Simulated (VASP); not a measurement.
# Al16As16H (a cell with a defect) in VASP: a series of runs

The runs below take Al16As16H (a cell with a defect) through single point, relaxation of the atoms, with PBE.

All numbers are computed with VASP 6.6.1; they aren't measurements. Logs are shortened: lines on timing, memory, paths and dates and some standing lists are left out, and cuts for length are marked.

## (1) The cell of the first run

The cell holds a defect, 33 atoms: a = 9.921 Å, b = 9.921 Å, c = 9.921 Å, α = 109.47°, β = 109.47°, γ = 109.47°.

## (2) Single point, PBE, collinear spin (with an interstitial atom, then relaxed in part)

INCAR reads:

```
  ALGO = Normal
  EDIFF = 1E-6
  ENCUT = 520
  GGA = PE
  ISIF = 2
  ISMEAR = 0
  ISPIN = 2
  KPAR = 4
  LASPH = True
  LCHARG = True
  LORBIT = 11
  LREAL = Auto
  LVHAR = True
  LWAVE = False
  MAGMOM = 0 0 0 0.091 0 0 0 0 0.091 0.091 0 0 0.091 0 0 0 0 0 0.091 0 0 0 0 0 0.091 0.091 0.091 0 0.091 0.091 0 0 0.091
  NBANDS = 90
  NELM = 150
  PREC = Accurate
  SIGMA = 0.01
```

KPOINTS reads:

```
k-points
0
Gamma
  3 3 3
```

POSCAR reads:

```
Al16As16H
1.0
   -5.7279123196      5.7279123196     -5.7279123196
   -5.7279123196     -5.7279123196      5.7279123196
    5.7279123196      5.7279123196      5.7279123196
Al As H
16 16 1
Direct
    0.7507400955      0.7507400955      0.5022980406
    0.5015579451      0.0000000000      0.4992599045
    0.4984420549      0.7477019594      0.7484420549
    0.2426007730      0.2426007730      0.4926007730
    0.2492599045      0.0000000000      0.7515579451
    0.2522980406      0.7507400955      0.0007400955
    0.0000000000      0.5015579451      0.4992599045
    0.0000000000      0.2492599045      0.7515579451
    0.0000000000      0.0000000000      0.0073992270
    0.0000000000      0.7573992270      0.2500000000
    0.7477019594      0.4984420549      0.7484420549
    0.7507400955      0.2522980406      0.0007400955
    0.7573992270      0.0000000000      0.2500000000
    0.4984420549      0.4984420549     -0.0022980406
    0.5015579451      0.2492599045      0.2500000000
    0.2492599045      0.5015579451      0.2500000000
    0.0000000000      0.0000000000      0.7537404076
    0.7500000000      0.2500000000      0.7500000000
    0.7472541017      0.0000000000     -0.0027458983
    0.4962595924      0.4962595924      0.7462595924
    0.5000000000      0.2500000000      0.0000000000
    0.5037404076      0.0000000000      0.2500000000
    0.2500000000      0.7500000000      0.7500000000
    0.2500000000      0.5000000000      0.0000000000
    0.2527458983      0.2527458983      0.2500000000
    0.2527458983      0.0000000000      0.5027458983
    0.0000000000      0.7472541017     -0.0027458983
    0.0000000000      0.5037404076      0.2500000000
    0.0000000000      0.2527458983      0.5027458983
    0.7472541017      0.7472541017      0.2500000000
    0.7500000000      0.5000000000      0.5000000000
    0.5000000000      0.7500000000      0.5000000000
    0.0000000000      0.0000000000      0.2500000000
```

Potentials or basis: VASP PAW PBE potentials, release 64 (Al, As, H).

The run is started by

```console
$ cat potpaw_PBE.64/Al/POTCAR potpaw_PBE.64/As/POTCAR potpaw_PBE.64/H/POTCAR > POTCAR
$ mpirun -np 4 vasp_std > vasp.out
```

OUTCAR:

```text
EDIFF = 1E-6
   ENCUT = 520
   GGA = PE
   ISIF = 2
   ISMEAR = 0
   ISPIN = 2
   LASPH = True
   LORBIT = 11
   LREAL = Auto
   NELM = 150
   PREC = Accurate

 ion  position               nearest neighbor table
   1  0.751  0.751  0.502-  32 2.48  31 2.48  30 2.48  17 2.48
   2  0.502  0.000  0.499-  18 2.48  32 2.48  26 2.48  22 2.48
   3  0.498  0.748  0.748-  23 2.48  32 2.48  19 2.48  20 2.48
   4  0.243  0.243  0.493-  26 2.48  29 2.48  25 2.48  20 2.52
   5  0.249  0.000  0.752-  21 2.48  23 2.48  26 2.48  17 2.48
   6  0.252  0.751  0.001-  23 2.48  24 2.48  27 2.48  22 2.48
[... 24 lines left out ...]
  31  0.750  0.500  0.500-   1 2.48   7 2.48  15 2.48  11 2.48
  32  0.500  0.750  0.500-   1 2.48   2 2.48  16 2.48   3 2.48
  33  0.000  0.000  0.250-

  LATTYP: Found a body centered cubic cell.
 ALAT       =    11.4558246392

  Lattice vectors:

 A1 = (  -5.7279123196,   5.7279123196,  -5.7279123196)
 A2 = (  -5.7279123196,  -5.7279123196,   5.7279123196)
 A3 = (   5.7279123196,   5.7279123196,   5.7279123196)

Analysis of symmetry for initial positions (statically):
=====================================================================
 Subroutine PRICEL returns:
 Original cell was already a primitive cell.

 Routine SETGRP: Setting up the symmetry group for a
 body centered cubic supercell.

 Subroutine GETGRP returns: Found 24 space group operations
 (whereof  6 operations were pure point group operations)
 out of a pool of 48 trial point group operations.

The static configuration has the point symmetry C_3v.
 The point group associated with its full space group is T_d .

Analysis of symmetry for dynamics (positions and initial velocities):
=====================================================================
 Subroutine PRICEL returns:
 Original cell was already a primitive cell.

 Routine SETGRP: Setting up the symmetry group for a
 body centered cubic supercell.

 Subroutine GETGRP returns: Found 24 space group operations
 (whereof  6 operations were pure point group operations)
 out of a pool of 48 trial point group operations.

The dynamic configuration has the point symmetry C_3v.
 The point group associated with its full space group is T_d .

Analysis of structural, dynamic, and magnetic symmetry:
=====================================================================
 Subroutine PRICEL returns:
 Original cell was already a primitive cell.

 Routine SETGRP: Setting up the symmetry group for a
 body centered cubic supercell.

 Subroutine GETGRP returns: Found 24 space group operations
 (whereof  6 operations were pure point group operations)
 out of a pool of 48 trial point group operations.

The overall configuration has the point symmetry C_3v.
 The point group associated with its full space group is T_d .

 Subroutine INISYM returns: Found 24 space group operations
 (whereof  6 operations are pure point group operations),
 and found     1 'primitive' translations

----------------------------------------------------------------------------------------

                                     Primitive cell

  volume of cell :     751.7078

  direct lattice vectors                    reciprocal lattice vectors
    -5.727912320  5.727912320 -5.727912320    -0.087291839  0.087291839  0.000000000
    -5.727912320 -5.727912320  5.727912320    -0.087291839  0.000000000  0.087291839
     5.727912320  5.727912320  5.727912320     0.000000000  0.087291839  0.087291839

  length of vectors
     9.921035159  9.921035159  9.921035159     0.123449303  0.123449303  0.123449303

  position of ions in fractional coordinates (direct lattice)
     0.750740095  0.750740095  0.502298041
     0.501557945  0.000000000  0.499259905
     0.498442055  0.747701959  0.748442055
     0.242600773  0.242600773  0.492600773
     0.249259905  0.000000000  0.751557945
     0.252298041  0.750740095  0.000740095
[... 25 lines left out ...]
     0.500000000  0.750000000  0.500000000
     0.000000000  0.000000000  0.250000000

  ion indices of the primitive-cell ions
   primitive index   ion index
                 1           1
                 2           2
[... 66 lines left out ...]
   total plane-waves  NPLWV = 512000
   dimension x,y,z NGX =    80 NGY =   80 NGZ =   80
   dimension x,y,z NGXF=   160 NGYF=  160 NGZF=  160
   ions per type =              16  16   1
   NGX,Y,Z   is equivalent  to a cutoff of  13.41, 13.41, 13.41 a.u.
   NGXF,Y,Z  is equivalent  to a cutoff of  26.81, 26.81, 26.81 a.u.
 SYSTEM =  unknown system
   PREC   = accura    normal or accurate (medium, high low for compatibility)
   ISTART =      0    job   : 0-new  1-cont  2-samecut
   ICHARG =      2    charge: 1-file 2-atom 10-const
   ISPIN  =      2    spin polarized calculation?
   LNONCOLLINEAR =      F non collinear calculations
   LSORBIT =      F    spin-orbit coupling
   LASPH  =      T    aspherical Exc in radial PAW
   ENCUT  =  520.0 eV  38.22 Ry    6.18 a.u.  18.45 18.45 18.45*2*pi/ulx,y,z
   NELM   =    150;   NELMIN=  2; NELMDL= -5     # of ELM steps
   EDIFF  = 0.1E-05   stopping-criterion for ELM
   LREAL  =      T    real-space projection
   EDIFFG = 0.1E-04   stopping-criterion for IOM
   NSW    =      0    number of steps for IOM
   IBRION =     -1    ionic relax: 0-MD 1-quasi-New 2-CG
   NFREE  =      0    steps in history (QN), initial steepest desc. (CG)
   ISIF   =      2    stress and relaxation
   ISYM   =      2    0-nonsym 1-usesym 2-fastsym
   POTIM  = 0.5000    time-step for ionic-motion
   TEBEG  =    0.0;   TEEND  =   0.0 temperature during run
   PSTRESS=    0.0 pullay stress
   NELECT =     129.0000    total number of electrons
   NUPDOWN=      -1.0000    fix difference up-down
   EMIN   =  10.00;   EMAX   =-10.00  energy-range for DOS
   EFERMI =   0.00;   METHOD = LEGACY
   ISMEAR =     0;   SIGMA  =   0.01  broadening in eV -4-tet -1-fermi 0-gaus
   EFERMI_NEDOS =   21; number of points for ismear=-14 and -15
   IALGO  =     38    algorithm
   IMIX   =      4    mixing-type and parameters
     AMIX     =   0.40;   BMIX     =  1.00
     AMIX_MAG =   1.60;   BMIX_MAG =  1.00
  volume/ion in A,a.u.               =      22.78       153.72
  Fermi-wavevector in a.u.,A,eV,Ry     =   0.909749  1.719177 11.260776  0.827644
  Thomas-Fermi vector in A             =   2.033830
   LORBIT       =     11    0 simple, 1 ext, 2 COOP (PROOUT), +10 PAW based schemes
   GGA     = PE    functional components
   LHFCALC =     F    Hartree Fock is set to
   AEXX    =    0.0000 exact exchange contribution
   IVDW    =     0    specifies the selected vdW correction
   LEPSILON=     F    determine dielectric tensor
   LRPA    =     F    only Hartree local field effects (RPA)
 spin polarized calculation
 Gauss-broadening in eV      SIGMA  =   0.01
  energy-cutoff  :      520.00
  volume of cell :      751.71
 maximum number of plane-waves:     20250
 NGX is ok and might be reduce to    80

 number of electron     129.0000001 magnetization       0.9999496

 Free energy of the ion-electron system (eV)
  ---------------------------------------------------
  ext. energy  EPLUGINS =         0.00000000
  ---------------------------------------------------
  free energy    TOTEN  =      -151.71331305 eV

  energy without entropy =     -151.71302650  energy(sigma->0) =     -151.71316978

 E-fermi :   3.6176     XC(G=0):  -8.9376

 val. band max:        3.6145682038   @ k =   0.0000   0.0000   0.0000
 cond. band min:       3.8095385710   @ k =   0.3333   0.0000   0.0000
 fundamental gap:      0.1949703672
 Fermi energy:         3.6176205665

 spin component 1

 k-point     1 :       0.0000    0.0000    0.0000
  band No.  band energies     occupation
      1      -8.0990      1.00000
      2      -6.8767      1.00000
      3      -6.8378      1.00000
      4      -6.8378      1.00000
      5      -6.8378      1.00000
      6      -6.8367      1.00000
[... 305 lines left out ...]
     75       6.6756      0.00000
     76       6.7942      0.00000
 Fermi energy:         3.6176205665

 spin component 2

 k-point     1 :       0.0000    0.0000    0.0000
  band No.  band energies     occupation
      1      -8.0737      1.00000
      2      -6.8370      1.00000
      3      -6.8134      1.00000
      4      -6.8134      1.00000
      5      -6.8083      1.00000
      6      -6.8083      1.00000
[... 305 lines left out ...]
     75       6.6918      0.00000
     76       6.8061      0.00000
 [bands above 76 left out]

------------------------ aborting loop because EDIFF is reached ----------------------------------------

  FORCE on cell =-STRESS in cart. coord.  units (eV):
  Direction    XX          YY          ZZ          XY          YZ          ZX
  --------------------------------------------------------------------------------------
  -------------------------------------------------------------------------------------
  Total        1.0485599      1.0485599      1.0485599      0.0000000      0.0000000     -0.0000000
  in kB        2.2348828      2.2348828      2.2348828      0.0000000      0.0000000     -0.0000000
  external PRESSURE =       2.2348828 kB  Pullay stress =       0.0000000 kB

 VOLUME and BASIS-vectors are now :
 -----------------------------------------------------------------------------
  energy-cutoff  :      520.00
  volume of cell :      751.71
      direct lattice vectors                 reciprocal lattice vectors
    -5.727912320  5.727912320 -5.727912320    -0.087291839  0.087291839  0.000000000
    -5.727912320 -5.727912320  5.727912320    -0.087291839  0.000000000  0.087291839
     5.727912320  5.727912320  5.727912320     0.000000000  0.087291839  0.087291839

 POSITION                                       TOTAL-FORCE (eV/Angst)
 -----------------------------------------------------------------------------------
     -5.72323      2.87712      2.87712        -0.002954      0.001957      0.001957
     -0.01316      5.73260     -0.01316        -0.001957     -0.002954     -0.001957
     -2.85079      2.85927      5.71475         0.001957      0.002954     -0.001957
      0.04238      2.82157      2.82157        -0.003432      0.003432      0.003432
      2.87712      5.73260      2.87712         0.001957     -0.002954      0.001957
     -5.74108     -2.85079      2.85927        -0.001957      0.001957      0.002954
[... 25 lines left out ...]
     -4.29593      1.43198      4.29593         0.000000     -0.000000      0.000000
      1.43198      1.43198      1.43198         0.000000     -0.000000      0.000000
 -----------------------------------------------------------------------------------
    total drift:                               -0.000002      0.000002      0.000002

  FREE ENERGIE OF THE ION-ELECTRON SYSTEM (eV)
  ---------------------------------------------------
  free  energy   TOTEN  =      -151.7133130469 eV

  energy  without entropy=     -151.7130265048  energy(sigma->0) =     -151.71316978

 total charge

# of ion       s       p       d       tot
------------------------------------------
    1        0.404   0.356   0.000   0.761
    2        0.404   0.356   0.000   0.761
    3        0.404   0.356   0.000   0.761
    4        0.401   0.352   0.000   0.753
    5        0.404   0.356   0.000   0.761
    6        0.404   0.356   0.000   0.761
[... 25 lines left out ...]
   32        1.195   1.659   0.023   2.877
   33        0.426   0.006   0.000   0.432
--------------------------------------------------
tot         26.020  32.153   0.378  58.551

 magnetization (x)

# of ion       s       p       d       tot
------------------------------------------
    1        0.000   0.002   0.000   0.002
    2        0.000   0.002   0.000   0.002
    3        0.000   0.002   0.000   0.002
    4        0.002  -0.002   0.000   0.001
    5        0.000   0.002   0.000   0.002
    6        0.000   0.002   0.000   0.002
[... 25 lines left out ...]
   32        0.000   0.007   0.000   0.007
   33        0.210   0.001   0.000   0.211
--------------------------------------------------
tot          0.233   0.224   0.004   0.461
```

Wall time 7.5 min (4 MPI ranks of Intel Xeon Platinum 8559C (Emerald Rapids), shared host); peak memory 1.6 GiB.

Results:

```
Free energy                                           : -151.7133 eV
Pressure                                              : 0.2 GPa
Largest force                                         : 0.013 eV/Å
Band gap on the k mesh                                : zero (filled and empty bands touch)
Net moment                                            : 1.00 μB per cell
Site moments                                          : Al +0.00; As +0.01, +0.02 (each value once); H +0.21 μB
Valence electrons inside the program's atomic spheres : Al 0.76, 0.75 (each value once); As 2.87, 2.88 (each value once); H 0.43
```

Forces in eV/Å, atoms in the order of the input:
```
Al  -0.003  0.002  0.002
Al  -0.002 -0.003 -0.002
Al   0.002  0.003 -0.002
Al  -0.003  0.003  0.003
Al   0.002 -0.003  0.002
Al  -0.002  0.002  0.003
Al  -0.002 -0.002 -0.003
Al   0.002  0.002 -0.003
Al  -0.003 -0.003 -0.003
Al   0.003  0.003 -0.003
Al   0.002 -0.002  0.003
Al  -0.002  0.003  0.002
Al   0.003 -0.003  0.003
Al  -0.003 -0.002 -0.002
Al   0.003  0.002 -0.002
Al   0.003 -0.002  0.002
As   0.008  0.008  0.008
As   0.000  0.000  0.000
As   0.000 -0.010  0.000
As   0.008 -0.008 -0.008
As   0.000  0.000  0.000
As  -0.008  0.008 -0.008
As   0.000  0.000  0.000
As   0.000  0.000  0.000
As  -0.010  0.000  0.000
As   0.000  0.010  0.000
As   0.000  0.000 -0.010
As  -0.008 -0.008  0.008
As   0.000  0.000  0.010
As   0.010  0.000  0.000
As   0.000  0.000  0.000
As   0.000  0.000  0.000
H    0.000  0.000  0.000
```

Levels at points of the mesh, in eV from the Fermi level:
Spin up:
```
           k point  band 61  band 62  band 63  band 64  band 65  band 66  band 67  band 68  band 69  band 70
(0.00, 0.00, 0.00)    -0.86    -0.86    -0.02    -0.02    -0.02     1.50     1.50     1.72     2.27     2.27
```
Spin down:
```
           k point  band 61  band 62  band 63  band 64  band 65  band 66  band 67  band 68
(0.00, 0.00, 0.00)    -0.84    -0.30     0.00     0.00     0.00     1.51     1.51     1.74
```

Caveat: the cell differs from its parent crystal (with an interstitial atom, then relaxed in part).

[end of part 1 of 2]

The gap in the log of VASP goes by the Fermi energy; the results here count the filled bands.